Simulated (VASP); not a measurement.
NaH:

```
Na H
1.0
     0.00000    2.39751    2.39751
     2.39751    0.00000    2.39751
     2.39751    2.39751    0.00000
Na H
1 1
Direct
  0.00000 0.00000 0.00000
  0.50000 0.50000 0.50000
```

Base run:

```yaml
Program: VASP 6.6.1
Functional: PBEsol
Potentials_or_basis: VASP PAW PBE potentials, release 64 (Na_pv, H)
Cutoff: 500 eV
k_mesh: 6 × 6 × 6
Occupations: gaussian, width 0.01 eV
Spin: no spin polarisation
```

Its results: band gap on the k mesh 3.65 eV (least direct gap 4.51 eV); pressure -0.1 GPa.

Q: The run is repeated on the same cell with these changes: functional from PBEsol to LDA; potentials or basis from VASP PAW PBE potentials, release 64 (Na_pv, H) to VASP PAW LDA potentials, release 64 (Na_pv, H). What comes out?

A: Band gap on the k mesh 3.49 eV (least direct gap 4.37 eV); pressure -1.7 GPa.

Caveats: the PAW data sets were made with another functional, which shifts forces and pressure a little (at least some runs).

A k mesh can miss the band edges.

Wall-clock times with 2 atoms in the input: LDA single point, 5 s; PBEsol single point, 6.1 s. They ran on one MPI rank of Intel Xeon Platinum 8259CL (Skylake/Cascade Lake). Launch command: `mpirun -np 1 vasp_std > vasp.out`. Each time covers all that its run computed. The hosts were shared with other jobs, which can slow a run.
